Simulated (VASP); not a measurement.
# Nb (Im-3m) in VASP: single point with PBE

Aim: the single point of Nb with PBE.

All numbers are computed with VASP 6.6.1; they aren't measurements. Logs are shortened: lines on timing, memory, paths and dates and some standing lists are left out, and cuts for length are marked.

### Step 1. The cell of the first run

It takes space group Im-3m (No. 229, cubic). The conventional cell has a = 3.311 Å, b = 3.311 Å, c = 3.311 Å, α = 90.00°, β = 90.00°, γ = 90.00°. Nb (site symmetry m-3m) has 14 Nb at 2.87 to 3.31 Å within 3.8 Å.

### Step 2. Single point, PBE

File INCAR:

```
SYSTEM = Nb
ALGO = Normal ; EDIFF = 1E-6
ENCUT = 500 ; GGA = PE
GGA_COMPAT = .FALSE. ; ISIF = 2
ISMEAR = 0 ; LASPH = .TRUE.
LCHARG = .FALSE. ; LREAL = .FALSE.
LWAVE = .FALSE. ; NBANDS = 12
NELM = 120 ; PREC = Accurate
SIGMA = 0.1
```

File KPOINTS:

```
k-points
0
G
  18 18 18
  0 0 0
```

File POSCAR:

```
Nb
1.0
   -1.6555335909      1.6555335909      1.6555335909
    1.6555335909     -1.6555335909      1.6555335909
    1.6555335909      1.6555335909     -1.6555335909
Nb
1
Direct
    0.0000000000      0.0000000000      0.0000000000
```

Potentials or basis: VASP PAW PBE potentials, release 64 (Nb_sv).

Launch:

```bash
cat potpaw_PBE.64/Nb_sv/POTCAR > POTCAR
mpirun -np 1 vasp_std > vasp.out
```

OUTCAR:

```text
SYSTEM = Nb
   EDIFF = 1E-6
   ENCUT = 500
   GGA = PE
   ISIF = 2
   ISMEAR = 0
   LASPH = .TRUE.
   LREAL = .FALSE.
   NELM = 120
   PREC = Accurate

 ion  position               nearest neighbor table
   1  0.000  0.000  0.000-

  LATTYP: Found a body centered cubic cell.
 ALAT       =     3.3110671818

  Lattice vectors:

 A1 = (  -1.6555335909,   1.6555335909,   1.6555335909)
 A2 = (   1.6555335909,  -1.6555335909,   1.6555335909)
 A3 = (   1.6555335909,   1.6555335909,  -1.6555335909)

Analysis of symmetry for initial positions (statically):
=====================================================================
 Subroutine PRICEL returns:
 Original cell was already a primitive cell.

 Routine SETGRP: Setting up the symmetry group for a
 body centered cubic supercell.

 Subroutine GETGRP returns: Found 48 space group operations
 (whereof 48 operations were pure point group operations)
 out of a pool of 48 trial point group operations.

The static configuration has the point symmetry O_h .

Analysis of symmetry for dynamics (positions and initial velocities):
=====================================================================
 Subroutine PRICEL returns:
 Original cell was already a primitive cell.

 Routine SETGRP: Setting up the symmetry group for a
 body centered cubic supercell.

 Subroutine GETGRP returns: Found 48 space group operations
 (whereof 48 operations were pure point group operations)
 out of a pool of 48 trial point group operations.

The dynamic configuration has the point symmetry O_h .

 Subroutine INISYM returns: Found 48 space group operations
 (whereof 48 operations are pure point group operations),
 and found     1 'primitive' translations

----------------------------------------------------------------------------------------

                                     Primitive cell

  volume of cell :      18.1499

  direct lattice vectors                    reciprocal lattice vectors
    -1.655533591  1.655533591  1.655533591     0.000000000  0.302017430  0.302017430
     1.655533591 -1.655533591  1.655533591     0.302017430  0.000000000  0.302017430
     1.655533591  1.655533591 -1.655533591     0.302017430  0.302017430  0.000000000

  length of vectors
     2.867468293  2.867468293  2.867468293     0.427117145  0.427117145  0.427117145

  position of ions in fractional coordinates (direct lattice)
     0.000000000  0.000000000  0.000000000

  ion indices of the primitive-cell ions
   primitive index   ion index
                 1           1

----------------------------------------------------------------------------------------

 KPOINTS: k-points

Automatic generation of k-mesh.
 Grid dimensions read from file:
 generate k-points for:   18   18   18

 Generating k-lattice:

  Cartesian coordinates                     Fractional coordinates (reciprocal lattice)
     0.000000000  0.016778746  0.016778746     0.055555556  0.000000000  0.000000000
     0.016778746  0.000000000  0.016778746     0.000000000  0.055555556  0.000000000
     0.016778746  0.016778746  0.000000000     0.000000000  0.000000000  0.055555556

  Length of vectors
     0.023728730  0.023728730  0.023728730

  Shift w.r.t. Gamma in fractional coordinates (k-lattice)
     0.000000000  0.000000000  0.000000000

 Subroutine IBZKPT returns following result:
 ===========================================

 Found    195 irreducible k-points:

 Following reciprocal coordinates:
            Coordinates               Weight
  0.000000  0.000000  0.000000      1.000000
  0.055556  0.000000  0.000000     12.000000
  0.111111  0.000000  0.000000     12.000000
  0.166667  0.000000  0.000000     12.000000
  0.222222  0.000000  0.000000     12.000000
  0.277778  0.000000  0.000000     12.000000
[... 16 lines left out ...]
  0.333333  0.111111  0.000000     48.000000
  0.388889  0.111111  0.000000     48.000000
 [... further k-points ...]
   k-points           NKPTS =    195   k-points in BZ     NKDIM =    195   number of bands    NBANDS=     12
   number of dos      NEDOS =    301   number of ions     NIONS =      1
   total plane-waves  NPLWV =  13824
   dimension x,y,z NGX =    24 NGY =   24 NGZ =   24
   dimension x,y,z NGXF=    48 NGYF=   48 NGZF=   48
   ions per type =               1
   NGX,Y,Z   is equivalent  to a cutoff of  13.91, 13.91, 13.91 a.u.
   NGXF,Y,Z  is equivalent  to a cutoff of  27.83, 27.83, 27.83 a.u.
 SYSTEM =  Nb
   PREC   = accura    normal or accurate (medium, high low for compatibility)
   ISTART =      0    job   : 0-new  1-cont  2-samecut
   ICHARG =      2    charge: 1-file 2-atom 10-const
   ISPIN  =      1    spin polarized calculation?
   LNONCOLLINEAR =      F non collinear calculations
   LSORBIT =      F    spin-orbit coupling
   LASPH  =      T    aspherical Exc in radial PAW
   ENCUT  =  500.0 eV  36.75 Ry    6.06 a.u.   5.23  5.23  5.23*2*pi/ulx,y,z
   NELM   =    120;   NELMIN=  2; NELMDL= -5     # of ELM steps
   EDIFF  = 0.1E-05   stopping-criterion for ELM
   LREAL  =      F    real-space projection
   EDIFFG = 0.1E-04   stopping-criterion for IOM
   NSW    =      0    number of steps for IOM
   IBRION =     -1    ionic relax: 0-MD 1-quasi-New 2-CG
   NFREE  =      0    steps in history (QN), initial steepest desc. (CG)
   ISIF   =      2    stress and relaxation
   ISYM   =      2    0-nonsym 1-usesym 2-fastsym
   POTIM  = 0.5000    time-step for ionic-motion
   TEBEG  =    0.0;   TEEND  =   0.0 temperature during run
   PSTRESS=    0.0 pullay stress
   NELECT =      13.0000    total number of electrons
   NUPDOWN=      -1.0000    fix difference up-down
   EMIN   =  10.00;   EMAX   =-10.00  energy-range for DOS
   EFERMI =   0.00;   METHOD = LEGACY
   ISMEAR =     0;   SIGMA  =   0.10  broadening in eV -4-tet -1-fermi 0-gaus
   EFERMI_NEDOS =   21; number of points for ismear=-14 and -15
   IALGO  =     38    algorithm
   IMIX   =      4    mixing-type and parameters
     AMIX     =   0.40;   BMIX     =  1.00
     AMIX_MAG =   1.60;   BMIX_MAG =  1.00
  volume/ion in A,a.u.               =      18.15       122.48
  Fermi-wavevector in a.u.,A,eV,Ry     =   1.464754  2.767983 29.191348  2.145504
  Thomas-Fermi vector in A             =   2.580692
   LORBIT       =      0    0 simple, 1 ext, 2 COOP (PROOUT), +10 PAW based schemes
   GGA     = PE    functional components
   LHFCALC =     F    Hartree Fock is set to
   AEXX    =    0.0000 exact exchange contribution
   IVDW    =     0    specifies the selected vdW correction
   LEPSILON=     F    determine dielectric tensor
   LRPA    =     F    only Hartree local field effects (RPA)
 non-spin polarized calculation
 Gauss-broadening in eV      SIGMA  =   0.10
  energy-cutoff  :      500.00
  volume of cell :       18.15
 maximum number of plane-waves:       473
 NGX is ok and might be reduce to    24

 number of electron      13.0000000 magnetization

 Free energy of the ion-electron system (eV)
  ---------------------------------------------------
  ext. energy  EPLUGINS =         0.00000000
  ---------------------------------------------------
  free energy    TOTEN  =       -10.21969888 eV

  energy without entropy =      -10.21130844  energy(sigma->0) =      -10.21550366

 E-fermi :  11.0531     XC(G=0): -12.4612

 val. band max:       11.0469033151   @ k =   0.3333   0.2222   0.0000
 cond. band min:      11.0593329386   @ k =   0.2778   0.0556   0.0000
 fundamental gap:      0.0124296235
 Fermi energy:        11.0530857828

 k-point     1 :       0.0000    0.0000    0.0000
  band No.  band energies     occupation
      1     -43.3088      2.00000
      2     -18.6220      2.00000
      3     -18.6220      2.00000
      4     -18.6220      2.00000
      5       5.1411      2.00000
      6      11.4395      0.00000
      7      11.4395      0.00000
      8      11.4395      0.00000
      9      14.3238      0.00000
     10      14.3238      0.00000
     11      25.2713      0.00000
     12      25.2713      0.00000

 k-point     2 :       0.0556    0.0000    0.0000
  band No.  band energies     occupation
      1     -43.3018      2.00000
      2     -18.6651      2.00000
      3     -18.6351      2.00000
      4     -18.6223      2.00000
      5       5.2683      2.00000
      6      11.3612      0.00001
      7      11.4217      0.00000
      8      11.5605      0.00000
      9      14.2015      0.00000
     10      14.3241      0.00000
     11      25.3762      0.00000
     12      25.4912      0.00000

 k-point     3 :       0.1111    0.0000    0.0000
  band No.  band energies     occupation
      1     -43.2815      2.00000
      2     -18.7879      2.00000
      3     -18.6726      2.00000
      4     -18.6233      2.00000
      5       5.6327      2.00000
      6      11.1448      0.19450
      7      11.3456      0.00004
      8      11.9184      0.00000
      9      13.9390      0.00000
     10      14.3308      0.00000
     11      25.6337      0.00000
     12      26.1287      0.00000
[... 286 lines left out ...]
 k-point    23 :       0.3333    0.1111    0.0000
  band No.  band energies     occupation
      1     -43.0907      2.00000
      2     -19.7723      2.00000
      3     -19.0342      2.00000
      4     -18.6892      2.00000
      5       7.8485      2.00000
      6       9.6884      2.00000
      7      11.5788      0.00000
      8      14.0924      0.00000
      9      15.0852      0.00000
     10      16.9145      0.00000
     11      23.5750      0.00000
     12      24.3593      0.00000

 k-point    24 :       0.3889    0.1111    0.0000
  band No.  band energies     occupation
      1     -43.0709      2.00000
      2     -19.8637      2.00000
      3     -19.0778      2.00000
      4     -18.6912      2.00000
      5       7.7634      2.00000
      6       9.5675      2.00000
      7      12.1606      0.00000
      8      14.2081      0.00000
      9      15.2759      0.00000
     10      17.7377      0.00000
     11      22.8856      0.00000
     12      23.5914      0.00000

 [... further k-points ...]
[... 5 lines left out ...]
  --------------------------------------------------------------------------------------
  -------------------------------------------------------------------------------------
  Total       -0.0406893     -0.0406893     -0.0406893      0.0000000      0.0000000      0.0000000
  in kB       -3.5918429     -3.5918429     -3.5918429      0.0000000      0.0000000      0.0000000
  external PRESSURE =      -3.5918429 kB  Pullay stress =       0.0000000 kB

 VOLUME and BASIS-vectors are now :
 -----------------------------------------------------------------------------
  energy-cutoff  :      500.00
  volume of cell :       18.15
      direct lattice vectors                 reciprocal lattice vectors
    -1.655533591  1.655533591  1.655533591     0.000000000  0.302017430  0.302017430
     1.655533591 -1.655533591  1.655533591     0.302017430  0.000000000  0.302017430
     1.655533591  1.655533591 -1.655533591     0.302017430  0.302017430  0.000000000

 POSITION                                       TOTAL-FORCE (eV/Angst)
 -----------------------------------------------------------------------------------
      0.00000      0.00000      0.00000        -0.000000     -0.000000     -0.000000
 -----------------------------------------------------------------------------------
    total drift:                                0.000000      0.000000     -0.000000

  FREE ENERGIE OF THE ION-ELECTRON SYSTEM (eV)
  ---------------------------------------------------
  free  energy   TOTEN  =       -10.2196988788 eV

  energy  without entropy=      -10.2113084376  energy(sigma->0) =      -10.21550366
```

Wall time 23 s (1 thread of Intel Xeon 8481C, shared host); peak memory 0.17 GiB.

Results:

```yaml
Free_energy: -10.2197 eV
Pressure: -0.4 GPa
Band_gap_on_the_k_mesh: zero (an odd number of electrons rules out a gap without spin polarisation)
```
